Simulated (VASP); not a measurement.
Wanted: the native input for a VASP 6.6.1 run.

```
Task                   : single point
Functional             : PBE
Potentials or basis    : VASP PAW PBE potentials, release 64 (Ga_d, Sb)
Cutoff                 : 520 eV
k mesh                 : 10 × 10 × 10
Occupations            : gaussian, width 0.1 eV
Spin                   : no spin polarisation
Dipole correction      : no
Further INCAR settings : ALGO = Normal; EDIFF = 1e-06; NBANDS = 24
```

The structure of GaSb4 lies in POSCAR:

```
GaSb4
1.0
   -2.7838288579      2.7838288579      4.5205545519
    2.7838288579     -2.7838288579      4.5205545519
    2.7838288579      2.7838288579     -4.5205545519
Ga Sb
1 4
Direct
    0.0000000000      0.0000000000      0.0000000000
    0.3292236009      0.3292236009      0.0000000000
    0.6707763991      0.6707763991      0.0000000000
    0.5000000000      0.0000000000      0.5000000000
    0.0000000000      0.5000000000      0.5000000000
```

One way to write it, as run:

INCAR

```
PREC = Accurate
ENCUT = 520
EDIFF = 1E-6
ISMEAR = 0
SIGMA = 0.1
LREAL = F
LASPH = T
NELM = 100
ALGO = Normal
ISIF = 2
LWAVE = F
LCHARG = T
GGA = PE
LELF = T
LVHAR = T
NBANDS = 24
```

KPOINTS

```
regular mesh
0
Gamma
  10 10 10
```

Potentials or basis: VASP PAW PBE potentials, release 64 (Ga_d, Sb).

The run is started by

```console
$ cat potpaw_PBE.64/Ga_d/POTCAR potpaw_PBE.64/Sb/POTCAR > POTCAR
$ mpirun -np 1 vasp_std > vasp.out
```

It gave:

```
Pressure               : 0.0 GPa
Band gap on the k mesh : zero (an odd number of electrons rules out a gap without spin polarisation)
```

Caveat: spin-orbit coupling is left out, which moves the levels of the heavy elements; an odd number of electrons without spin polarisation forces a metal; a magnetic or distorted state may lie lower.

Wall time 3.2 min on 1 thread of Intel(R) Xeon(R) 6975P-C (Granite Rapids) (shared host), peak memory 0.51 GiB.
